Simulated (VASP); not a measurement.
Input of a VASP 6.6.1 run:

The input INCAR:

```
PREC     = Accurate       # precision mode
ENCUT    = 1340           # plane-wave cutoff, eV
EDIFF    = 1E-6           # SCF threshold, eV
ISMEAR   = 0              # smearing method
SIGMA    = 0.05           # smearing width, eV
LREAL    = F              # projectors in reciprocal space
LASPH    = T              # aspherical terms in the spheres
NELM     = 120            # most SCF steps
ALGO     = Normal         # electronic algorithm
ISIF     = 2              # what is computed and relaxed
LWAVE    = F              # write WAVECAR
LCHARG   = F              # write CHGCAR
GGA      = PE             # functional
NBANDS   = 28             # bands
GGA_COMPAT= F
```

The input KPOINTS:

```
regular mesh
0
Gamma
  8 8 6
```

Contents of POSCAR:

```
BaTiO3
1.0
    4.1049142711      0.0000000000      0.0000000000
    0.0000000000      4.1049142711      0.0000000000
    0.0000000000      0.0000000000      4.2018072460
Ba Ti O
1 1 3
Direct
    0.0000000000      0.0000000000      0.9863187693
    0.5000000000      0.5000000000      0.4690806688
    0.5000000000      0.5000000000      0.0378497747
    0.5000000000      0.0000000000      0.5173753936
    0.0000000000      0.5000000000      0.5173753936
```

Potentials or basis: VASP PAW PBE potentials, release 64 (Ba_sv, Ti_sv, O_h).

Launch:

```bash
$ cat potpaw_PBE.64/Ba_sv/POTCAR potpaw_PBE.64/Ti_sv/POTCAR potpaw_PBE.64/O_h/POTCAR > POTCAR
$ mpirun -np 1 vasp_std > vasp.out
```

(1) What does it give for the band gap on the k mesh?

(2) Predict the largest force.

Answers

(1) 1.68 eV (least direct gap 2.19 eV).

(2) 0.220 eV/Å.

Caveat: the cell differs from its parent crystal (strain +0.030 along x and y, +0.000 along z); the cell stands under tension; spin-orbit coupling is left out, which moves the levels of the heavy elements.

Run time: the PBE single point behind this (5 atoms in its input) took 12 min on one MPI rank of Intel Xeon 6975P-C (Granite Rapids). The host was shared with other jobs, which can slow a run.
